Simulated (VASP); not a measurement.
# YSiO3 (P2_1/m) in VASP: a series of runs

The runs below take YSiO3 through single point, with PBE, RPBE.

Everything below comes from runs of VASP 6.6.1. Logs are shortened: lines on timing, memory, paths and dates and some standing lists are left out, and cuts for length are marked.

### Step 1. The cell of the first run

Symmetry: P2_1/m, No. 11, monoclinic system. The conventional cell has a = 4.209 Å, b = 5.154 Å, c = 6.421 Å, α = 90.00°, β = 107.53°, γ = 90.00°. Y (site symmetry m) has 9 O at 2.49 to 2.80 Å and 3 Si at 2.79 to 3.02 Å within 3.3 Å. O (site symmetry m) has 1 Si at 1.41 Å within 1.9 Å. Within 1.8 Å of O (site symmetry 1) lie 1 Si at 1.35 Å. Si (site symmetry m) has 3 O at 1.35 to 1.41 Å within 1.8 Å.

### Step 2. Single point, PBE

File INCAR:

```
SYSTEM = YSiO3
PREC = Accurate ; ENCUT = 600
EDIFF = 1E-6 ; ISMEAR = -1
SIGMA = 0.0706 ; LREAL = .FALSE.
LASPH = .TRUE. ; NELM = 120
ALGO = Normal ; ISIF = 2
LWAVE = .FALSE. ; LCHARG = .FALSE.
GGA = PE ; NBANDS = 44
GGA_COMPAT = .FALSE.
```

File KPOINTS:

```
regular mesh
0
G
  3 4 5
  0 0 0
```

File POSCAR:

```
YSiO3
1.0
    6.4207850000      0.0000000000      0.0000000000
    0.0000000000      5.1544980000      0.0000000000
   -1.2675810000      0.0000000000      4.0134130000
Y O Si
2 6 2
Direct
    0.7755000000      0.2500000000      0.6209000000
    0.2245000000      0.7500000000      0.3791000000
    0.3760000000      0.2500000000      0.3110000000
    0.6240000000      0.7500000000      0.6890000000
    0.1790000000      0.0180000000      0.8450000000
    0.8210000000      0.5180000000      0.1550000000
    0.8210000000      0.9820000000      0.1550000000
    0.1790000000      0.4820000000      0.8450000000
    0.2150000000      0.2500000000      0.9990000000
    0.7850000000      0.7500000000      0.0010000000
```

Potentials or basis: VASP PAW PBE potentials, release 64 (Y_sv, O, Si).

Launch:

```sh
$ cat potpaw_PBE.64/Y_sv/POTCAR potpaw_PBE.64/O/POTCAR potpaw_PBE.64/Si/POTCAR > POTCAR
$ mpirun -np 1 vasp_std > vasp.out
```

OUTCAR:

```text
SYSTEM = YSiO3
   PREC = Accurate
   ENCUT = 600
   EDIFF = 1E-6
   ISMEAR = -1
   LREAL = .FALSE.
   LASPH = .TRUE.
   NELM = 120
   ISIF = 2
   GGA = PE

 ion  position               nearest neighbor table
   1  0.776  0.250  0.621-   6 2.49   7 2.49   3 2.50   7 2.58   6 2.58   5 2.75   8 2.75   9 2.79
                             4 2.80   4 2.80  10 3.02  10 3.02  10 3.68  10 3.68   2 4.21   2 4.21
   2  0.224  0.750  0.379-   5 2.49   8 2.49   4 2.50   5 2.58   8 2.58   7 2.75   6 2.75  10 2.79
                             3 2.80   3 2.80   9 3.02   9 3.02   9 3.68   9 3.68   1 4.21   1 4.21
   3  0.376  0.250  0.311-   9 1.41   1 2.50   2 2.80   2 2.80
   4  0.624  0.750  0.689-  10 1.41   2 2.50   1 2.80   1 2.80
   5  0.179  0.018  0.845-   9 1.35   2 2.49   2 2.58   1 2.75
   6  0.821  0.518  0.155-  10 1.35   1 2.49   1 2.58   2 2.75
   7  0.821  0.982  0.155-  10 1.35   1 2.49   1 2.58   2 2.75
   8  0.179  0.482  0.845-   9 1.35   2 2.49   2 2.58   1 2.75
   9  0.215  0.250  0.999-   5 1.35   8 1.35   3 1.41   1 2.79   2 3.02   2 3.02   2 3.68   2 3.68

  10  0.785  0.750  0.001-   6 1.35   7 1.35   4 1.41   2 2.79   1 3.02   1 3.02   1 3.68   1 3.68

  LATTYP: Found a simple monoclinic cell.
 ALAT       =     4.2088294691
 B/A-ratio  =     1.2246868251
 C/A-ratio  =     1.5255512363
 COS(beta)  =    -0.3011718601

  Lattice vectors:

 A1 = (  -1.2675810000,   0.0000000000,   4.0134130000)
 A2 = (   0.0000000000,  -5.1544980000,   0.0000000000)
 A3 = (   6.4207850000,   0.0000000000,   0.0000000000)

Analysis of symmetry for initial positions (statically):
=====================================================================
 Subroutine PRICEL returns:
 Original cell was already a primitive cell.

 Routine SETGRP: Setting up the symmetry group for a
 simple monoclinic supercell.

 Subroutine GETGRP returns: Found  4 space group operations
 (whereof  2 operations were pure point group operations)
 out of a pool of  4 trial point group operations.

The static configuration has the point symmetry S_2 .
 The point group associated with its full space group is C_2h.

Analysis of symmetry for dynamics (positions and initial velocities):
=====================================================================
 Subroutine PRICEL returns:
 Original cell was already a primitive cell.

 Routine SETGRP: Setting up the symmetry group for a
 simple monoclinic supercell.

 Subroutine GETGRP returns: Found  4 space group operations
 (whereof  2 operations were pure point group operations)
 out of a pool of  4 trial point group operations.

[... 126 lines left out ...]
   PSTRESS=    0.0 pullay stress
   NELECT =      66.0000    total number of electrons
   NUPDOWN=      -1.0000    fix difference up-down
   EMIN   =  10.00;   EMAX   =-10.00  energy-range for DOS
   EFERMI =   0.00;   METHOD = LEGACY
   ISMEAR =    -1;   SIGMA  =   0.07  broadening in eV -4-tet -1-fermi 0-gaus
   EFERMI_NEDOS =   21; number of points for ismear=-14 and -15
   IALGO  =     38    algorithm
   IMIX   =      4    mixing-type and parameters
     AMIX     =   0.40;   BMIX     =  1.00
     AMIX_MAG =   1.60;   BMIX_MAG =  1.00
  volume/ion in A,a.u.               =      13.28        89.64
  Fermi-wavevector in a.u.,A,eV,Ry     =   1.296662  2.450335 22.875906  1.681332
  Thomas-Fermi vector in A             =   2.428104
   LORBIT       =      0    0 simple, 1 ext, 2 COOP (PROOUT), +10 PAW based schemes
   GGA     = PE    functional components
   LHFCALC =     F    Hartree Fock is set to
   AEXX    =    0.0000 exact exchange contribution
   IVDW    =     0    specifies the selected vdW correction
   LEPSILON=     F    determine dielectric tensor
   LRPA    =     F    only Hartree local field effects (RPA)
 non-spin polarized calculation
  energy-cutoff  :      600.00
  volume of cell :      132.83
 maximum number of plane-waves:      4454
 NGX is ok and might be reduce to    54
   NGX = 25   NGY = 21   NGZ = 17

 number of electron      66.0000010 magnetization

 Free energy of the ion-electron system (eV)
  ---------------------------------------------------
  ext. energy  EPLUGINS =         0.00000000
  ---------------------------------------------------
  free energy    TOTEN  =       -66.07971715 eV

  energy without entropy =      -66.00033068  energy(sigma->0) =      -66.04002391

 E-fermi :   6.7221     XC(G=0): -10.1161

 val. band max:        6.7101565640   @ k =  -0.3333   0.0000   0.2000
 cond. band min:       6.7228560360   @ k =   0.3333   0.0000   0.0000
 fundamental gap:      0.0126994720
 Fermi energy:         6.7220787569

 k-point     1 :       0.0000    0.0000    0.0000
  band No.  band energies     occupation
      1     -38.4388      2.00000
      2     -38.4308      2.00000
      3     -18.6225      2.00000
      4     -18.6085      2.00000
      5     -18.4719      2.00000
      6     -18.4618      2.00000
[... 1117 lines left out ...]
     43      10.4654      0.00000
     44      10.4654      0.00000

------------------------ aborting loop because EDIFF is reached ----------------------------------------

  FORCE on cell =-STRESS in cart. coord.  units (eV):
  Direction    XX          YY          ZZ          XY          YZ          ZX
  --------------------------------------------------------------------------------------
  -------------------------------------------------------------------------------------
  Total        8.0585427     84.1495799     48.8355331      0.0000000      0.0000000     17.4473536
  in kB       97.2027910   1015.0190147    589.0581366      0.0000000      0.0000000    210.4513857
  external PRESSURE =     567.0933141 kB  Pullay stress =       0.0000000 kB

 VOLUME and BASIS-vectors are now :
 -----------------------------------------------------------------------------
  energy-cutoff  :      600.00
  volume of cell :      132.83
      direct lattice vectors                 reciprocal lattice vectors
     6.420785000  0.000000000  0.000000000     0.155744196  0.000000000  0.049189651
     0.000000000  5.154498000  0.000000000     0.000000000  0.194005313  0.000000000
    -1.267581000  0.000000000  4.013413000     0.000000000  0.000000000  0.249164489

 POSITION                                       TOTAL-FORCE (eV/Angst)
 -----------------------------------------------------------------------------------
      4.19228      1.28862      2.49193        -0.321018      0.000000     -1.113323
      0.96093      3.86587      1.52148         0.321018     -0.000000      1.113323
      2.02000      1.28862      1.24817         6.608148      0.000000     13.365281
      3.13321      3.86587      2.76524        -6.608148      0.000000    -13.365281
      0.07821      0.09278      3.39133        -0.535911    -17.950873    -10.130741
      5.07499      2.67003      0.62208         0.535911    -17.950873     10.130741
      5.07499      5.06172      0.62208         0.535911     17.950873     10.130741
      0.07821      2.48447      3.39133        -0.535911     17.950873    -10.130741
      0.11416      1.28862      4.00940        -3.298761      0.000000      6.853530
      5.03905      3.86587      0.00401         3.298761      0.000000     -6.853530
 -----------------------------------------------------------------------------------
    total drift:                                0.000000     -0.000000      0.000000

  FREE ENERGIE OF THE ION-ELECTRON SYSTEM (eV)
  ---------------------------------------------------
  free  energy   TOTEN  =       -66.0797171482 eV

  energy  without entropy=      -66.0003306816  energy(sigma->0) =      -66.04002391
```

OSZICAR:

```text
N       E                     dE             d eps       ncg     rms          rms(c)
DAV:   1     0.499091964192E+03    0.49909E+03   -0.38052E+04  2112   0.163E+03
DAV:   2    -0.502371307397E+02   -0.54933E+03   -0.53241E+03  2684   0.387E+02
DAV:   3    -0.856067544272E+02   -0.35370E+02   -0.35049E+02  2764   0.925E+01
DAV:   4    -0.874891863025E+02   -0.18824E+01   -0.18733E+01  3524   0.139E+01
DAV:   5    -0.875136075459E+02   -0.24421E-01   -0.24410E-01  2608   0.177E+00    0.400E+01
DAV:   6    -0.665982503385E+02    0.20915E+02   -0.67680E+01  2400   0.381E+01    0.288E+01
DAV:   7    -0.662261064240E+02    0.37214E+00   -0.67660E+00  2976   0.107E+01    0.200E+01
DAV:   8    -0.661476788762E+02    0.78428E-01   -0.17057E+00  2476   0.644E+00    0.387E+00
DAV:   9    -0.660844979950E+02    0.63181E-01   -0.46462E-01  2784   0.329E+00    0.885E-01
DAV:  10    -0.660818945964E+02    0.26034E-02   -0.87872E-02  2452   0.146E+00    0.495E-01
DAV:  11    -0.660794832812E+02    0.24113E-02   -0.13846E-02  2524   0.578E-01    0.220E-01
DAV:  12    -0.660796324573E+02   -0.14918E-03   -0.15323E-03  2984   0.163E-01    0.122E-01
DAV:  13    -0.660797090505E+02   -0.76593E-04   -0.20397E-04  2640   0.876E-02    0.253E-02
DAV:  14    -0.660797142993E+02   -0.52488E-05   -0.27966E-05  2744   0.269E-02    0.167E-02
DAV:  15    -0.660797171430E+02   -0.28437E-05   -0.73117E-06  2340   0.133E-02    0.854E-03
DAV:  16    -0.660797171482E+02   -0.52132E-08   -0.11344E-06  1784   0.627E-03
   1 F= -.66079717E+02 E0= -.66040024E+02  d E =-.793865E-01
```

Wall time 13 min (1 thread of Intel Xeon 8259CL, shared host); peak memory 0.37 GiB.

Results:

* Free energy: -66.0797 eV
* Pressure: 56.7 GPa
* Largest force: 20.619 eV/Å
* Band gap on the k mesh: zero (bands 33 and 34 overlap by 0.91 eV)

Forces in eV/Å, atoms in the order of the input:
```
Y    -0.321   0.000  -1.113
Y     0.321   0.000   1.113
O     6.608   0.000  13.365
O    -6.608   0.000 -13.365
O    -0.536 -17.951 -10.131
O     0.536 -17.951  10.131
O     0.536  17.951  10.131
O    -0.536  17.951 -10.131
Si   -3.299   0.000   6.854
Si    3.299   0.000  -6.854
```

Stress tensor (GPa, compression positive):
```
  9.72   0.00  21.05
  0.00 101.50   0.00
 21.05   0.00  58.91
```

Caveat: the cell stands under pressure; forces of over 1 eV/Å act on the atoms, so gaps and moduli don't describe the material at rest.

### Step 3. Single point, PBE

File INCAR:

```
  PREC = Accurate
  ENCUT = 600
  EDIFF = 1E-6
  ISMEAR = -1
  SIGMA = 0.0706
  LREAL = False
  LASPH = True
  NELM = 120
  ALGO = Normal
  ISIF = 2
  LWAVE = False
  LCHARG = True
  GGA = PE
  LELF = True
  LVHAR = True
  NBANDS = 44
  GGA_COMPAT = False
```

File KPOINTS:

```
regular mesh
0
Gamma
  3 4 5
```

POSCAR is that of step 2.

Potentials or basis: VASP PAW PBE potentials, release 64 (Y_sv, O, Si).

Launch:

```sh
$ cat potpaw_PBE.64/Y_sv/POTCAR potpaw_PBE.64/O/POTCAR potpaw_PBE.64/Si/POTCAR > POTCAR
$ mpirun -np 1 vasp_std > vasp.out
```

OUTCAR:

```text
PREC = Accurate
   ENCUT = 600
   EDIFF = 1E-6
   ISMEAR = -1
   LREAL = False
   LASPH = True
   NELM = 120
   ISIF = 2
   GGA = PE

 ion  position               nearest neighbor table
   1  0.776  0.250  0.621-   6 2.49   7 2.49   3 2.50   7 2.58   6 2.58   5 2.75   8 2.75   9 2.79
                             4 2.80   4 2.80  10 3.02  10 3.02  10 3.68  10 3.68   2 4.21   2 4.21
   2  0.224  0.750  0.379-   5 2.49   8 2.49   4 2.50   5 2.58   8 2.58   7 2.75   6 2.75  10 2.79
                             3 2.80   3 2.80   9 3.02   9 3.02   9 3.68   9 3.68   1 4.21   1 4.21
   3  0.376  0.250  0.311-   9 1.41   1 2.50   2 2.80   2 2.80
   4  0.624  0.750  0.689-  10 1.41   2 2.50   1 2.80   1 2.80
   5  0.179  0.018  0.845-   9 1.35   2 2.49   2 2.58   1 2.75
   6  0.821  0.518  0.155-  10 1.35   1 2.49   1 2.58   2 2.75
   7  0.821  0.982  0.155-  10 1.35   1 2.49   1 2.58   2 2.75
   8  0.179  0.482  0.845-   9 1.35   2 2.49   2 2.58   1 2.75
   9  0.215  0.250  0.999-   5 1.35   8 1.35   3 1.41   1 2.79   2 3.02   2 3.02   2 3.68   2 3.68

  10  0.785  0.750  0.001-   6 1.35   7 1.35   4 1.41   2 2.79   1 3.02   1 3.02   1 3.68   1 3.68

  LATTYP: Found a simple monoclinic cell.
 ALAT       =     4.2088294691
 B/A-ratio  =     1.2246868251
[... 1332 lines left out ...]
     43      10.4654      0.00000
     44      10.4654      0.00000

------------------------ aborting loop because EDIFF is reached ----------------------------------------

  FORCE on cell =-STRESS in cart. coord.  units (eV):
  Direction    XX          YY          ZZ          XY          YZ          ZX
  --------------------------------------------------------------------------------------
  -------------------------------------------------------------------------------------
  Total        8.0585427     84.1495799     48.8355331      0.0000000      0.0000000     17.4473536
  in kB       97.2027910   1015.0190147    589.0581366      0.0000000      0.0000000    210.4513857
  external PRESSURE =     567.0933141 kB  Pullay stress =       0.0000000 kB

 VOLUME and BASIS-vectors are now :
 -----------------------------------------------------------------------------
  energy-cutoff  :      600.00
  volume of cell :      132.83
      direct lattice vectors                 reciprocal lattice vectors
     6.420785000  0.000000000  0.000000000     0.155744196  0.000000000  0.049189651
     0.000000000  5.154498000  0.000000000     0.000000000  0.194005313  0.000000000
    -1.267581000  0.000000000  4.013413000     0.000000000  0.000000000  0.249164489

 POSITION                                       TOTAL-FORCE (eV/Angst)
 -----------------------------------------------------------------------------------
      4.19228      1.28862      2.49193        -0.321018      0.000000     -1.113323
      0.96093      3.86587      1.52148         0.321018     -0.000000      1.113323
      2.02000      1.28862      1.24817         6.608148      0.000000     13.365281
      3.13321      3.86587      2.76524        -6.608148      0.000000    -13.365281
      0.07821      0.09278      3.39133        -0.535911    -17.950873    -10.130741
      5.07499      2.67003      0.62208         0.535911    -17.950873     10.130741
      5.07499      5.06172      0.62208         0.535911     17.950873     10.130741
      0.07821      2.48447      3.39133        -0.535911     17.950873    -10.130741
      0.11416      1.28862      4.00940        -3.298761      0.000000      6.853530
      5.03905      3.86587      0.00401         3.298761      0.000000     -6.853530
 -----------------------------------------------------------------------------------
    total drift:                                0.000000     -0.000000      0.000000

  FREE ENERGIE OF THE ION-ELECTRON SYSTEM (eV)
  ---------------------------------------------------
  free  energy   TOTEN  =       -66.0797171482 eV

  energy  without entropy=      -66.0003306816  energy(sigma->0) =      -66.04002391
```

Run time: 13 min. Hardware: 1 thread of Intel Xeon 8259CL, shared host; peak memory 0.37 GiB.

Results:

* Free energy: -66.0797 eV
* Pressure: 56.7 GPa
* Largest force: 20.619 eV/Å
* Band gap on the k mesh: zero (bands 33 and 34 overlap by 0.91 eV)

Forces on the atoms (eV/Å):
```
Y    -0.321   0.000  -1.113
Y     0.321   0.000   1.113
O     6.608   0.000  13.365
O    -6.608   0.000 -13.365
O    -0.536 -17.951 -10.131
O     0.536 -17.951  10.131
O     0.536  17.951  10.131
O    -0.536  17.951 -10.131
Si   -3.299   0.000   6.854
Si    3.299   0.000  -6.854
```

Levels at points of the mesh, in eV from the Fermi level:
```
           k point  band 31  band 32  band 33  band 34  band 35  band 36
(0.00, 0.00, 0.00)    -5.32    -4.79    -1.00    -0.53     0.72     0.94
(0.00, 0.50, 0.00)    -5.37    -5.37    -0.06    -0.06     0.78     0.78
```

Caveat: the cell stands under pressure; forces of over 1 eV/Å act on the atoms, so gaps and moduli don't describe the material at rest.

### Step 4. Single point, RPBE

File INCAR:

```
ALGO = Normal
EDIFF = 1E-6
ENCUT = 600
GGA = RP
GGA_COMPAT = False
ISIF = 2
ISMEAR = -1
LASPH = True
LCHARG = True
LELF = True
LREAL = False
LVHAR = True
LWAVE = False
NBANDS = 44
NELM = 120
PREC = Accurate
SIGMA = 0.0706
```

File KPOINTS:

```
k-points
0
Gamma
  3 4 5
```

POSCAR is that of step 3.

Launch:

```sh
$ cat potpaw_PBE.64/Y_sv/POTCAR potpaw_PBE.64/O/POTCAR potpaw_PBE.64/Si/POTCAR > POTCAR
$ mpirun -np 1 vasp_std > vasp.out
```

Wall time 12 min (1 thread of Intel Xeon 8259CL, shared host); peak memory 0.37 GiB.

Results (log left out):

| Property | Result |
| --- | --- |
| Free energy | -62.2190 eV |
| Pressure | 60.3 GPa |
| Largest force | 20.870 eV/Å |
| Band gap on the k mesh | zero (bands 33 and 34 overlap by 0.93 eV) |

Forces in eV/Å, atoms in the order of the input:
```
Y    -0.260   0.000  -1.040
Y     0.260   0.000   1.040
O     6.720   0.000  13.553
O    -6.720   0.000 -13.553
O    -0.451 -18.158 -10.277
O     0.451 -18.158  10.277
O     0.451  18.158  10.277
O    -0.451  18.158 -10.277
Si   -3.492   0.000   6.913
Si    3.492   0.000  -6.913
```

Stress tensor (GPa, compression positive):
```
 12.55   0.00  21.05
  0.00 105.77   0.00
 21.05   0.00  62.66
```

Levels at points of the mesh, in eV from the Fermi level:
```tsv
k point	band 29	band 30	band 31	band 32	band 33	band 34	band 35	band 36	band 37	band 38
(0.00, 0.00, 0.00)	-6.07	-5.94	-5.35	-4.82	-0.95	-0.55	0.76	0.97	1.14	1.43
(0.00, 0.50, 0.00)	-6.09	-6.09	-5.40	-5.40	-0.06	-0.06	0.81	0.81	1.24	1.24
```

Caveat: the cell stands under pressure; the PAW data sets were made with another functional, which shifts forces and pressure a little.
